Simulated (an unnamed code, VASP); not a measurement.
# Mg3Te in VASP and in the unnamed code

INCAR

```
SYSTEM = Mg3Te
PREC = Accurate ; ENCUT = 520
EDIFF = 1E-6 ; ISMEAR = 0
SIGMA = 0.1 ; LREAL = .False.
LASPH = .True. ; NELM = 80
ALGO = Fast ; ISIF = 2
LWAVE = .False. ; LCHARG = .True.
GGA = PE ; LELF = .True.
LVHAR = .True. ; NBANDS = 14
```

The input KPOINTS:

```
Automatic mesh
0
Gamma
  14 14 14
  0 0 0
```

File POSCAR:

```
Mg3Te
1.0
   -2.1780824160      2.1780824160      5.0611517528
    2.1780824160     -2.1780824160      5.0611517528
    2.1780824160      2.1780824160     -5.0611517528
Mg Te
3 1
Direct
    0.5000000000      0.5000000000      0.0000000000
    0.7500000000      0.2500000000      0.5000000000
    0.2500000000      0.7500000000      0.5000000000
    0.0000000000      0.0000000000      0.0000000000
```

Input for the unnamed code:

```yaml
crystal:
  lattice:
    - [-2.178082416, 2.178082416, 5.0611517528]
    - [2.178082416, -2.178082416, 5.0611517528]
    - [2.178082416, 2.178082416, -5.0611517528]
  atoms:
    - { symbol: Mg, position: [0.5, 0.5, 0.0] }
    - { symbol: Mg, position: [0.75, 0.25, 0.5] }
    - { symbol: Mg, position: [0.25, 0.75, 0.5] }
    - { symbol: Te, position: [0.0, 0.0, 0.0] }
basis:
  ecutwfc: 420
kpoints:
  mp_grid: { grid: [14, 14, 14] }
hamiltonian:
  xc: pbe
scf:
  occupations: { method: gaussian, width: 0.1 }
output:
  forces: true
  stress: true
  eigenvalues: true
  populations: true
```

Alike in both runs: task single point; functional PBE; k mesh 14 × 14 × 14; occupations gaussian, width 0.1 eV; no spin polarisation.

```csv
,VASP,unnamed code
version,VASP 6.6.1,unnamed code
potentials or method,"VASP PAW PBE potentials, release 64 (Mg, Te)","scalar-relativistic, plane waves, PAW"
plane-wave cutoff (eV),520,420
valence electrons in the cell,12,46
```

```tsv
	VASP	unnamed code	unnamed code less VASP
gap on the k mesh at the Fermi level (eV)	none	none	-
pressure (GPa)	0.0	0.1	+0.10
traceless stress, the component that is largest in VASP (GPa)	0.51	0.52	+0.009
```

A gap of «none» marks a metal or a gap that the smearing closes. With one functional, cell and mesh, what is left measures potentials, basis and numerics. VASP's potentials hold 12 valence electrons a cell and the unnamed code's 46, so a difference there can come from the potentials and not from the codes.

Spin-orbit coupling is off throughout.
